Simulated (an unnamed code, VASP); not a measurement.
One calculation of Rh, two programs

```
Rh
1.0
     4.41516    0.00000    0.00000
    -2.20758    3.82364    0.00000
     0.00000    0.00000    2.70630
Rh
3
Direct
  0.00000 0.00000 0.00000
  0.33333 0.66667 0.50000
  0.66667 0.33333 0.50000
```

Alike in both runs: task single point; functional LDA; k mesh 10 × 10 × 14; occupations fermi-dirac, width 0.1 eV; no spin polarisation.

|  | VASP | unnamed code |
| --- | --- | --- |
| version | VASP 6.6.1 | unnamed code |
| potentials or method | VASP PAW LDA potentials, release 64 (Rh_pv), cutoff 520 eV | plane waves (420 eV) with PAW, scalar-relativistic |
| valence electrons in the cell | 45 | 51 |

|  | VASP | unnamed code | unnamed code less VASP |
| --- | --- | --- | --- |
| pressure (GPa) | -24.4 | -25.0 | -0.57 |
| traceless stress, the component that is largest in VASP (GPa) | 0.84 | 0.94 | +0.098 |

LDA's correlation is that of Perdew and Zunger in VASP and of Perdew and Wang (1992) in the unnamed code. VASP's potentials hold 45 valence electrons a cell and the unnamed code's 51, so a difference there can come from the potentials and not from the codes.

Time and hardware:

|  | VASP | unnamed code |
| --- | --- | --- |
| wall time | not given | 4 s |
| run on | 1 core | 2 threads |
| processor | Intel Xeon Platinum 8559C (Emerald Rapids) | AMD EPYC 7R43 (Zen 3) |
| launch command | `mpirun -np 1 vasp_std > vasp.out` | not recorded |

Each run was timed once on a host shared with other jobs, which can slow it. A run may also have computed things that aren't shown. The unnamed code was a development build.
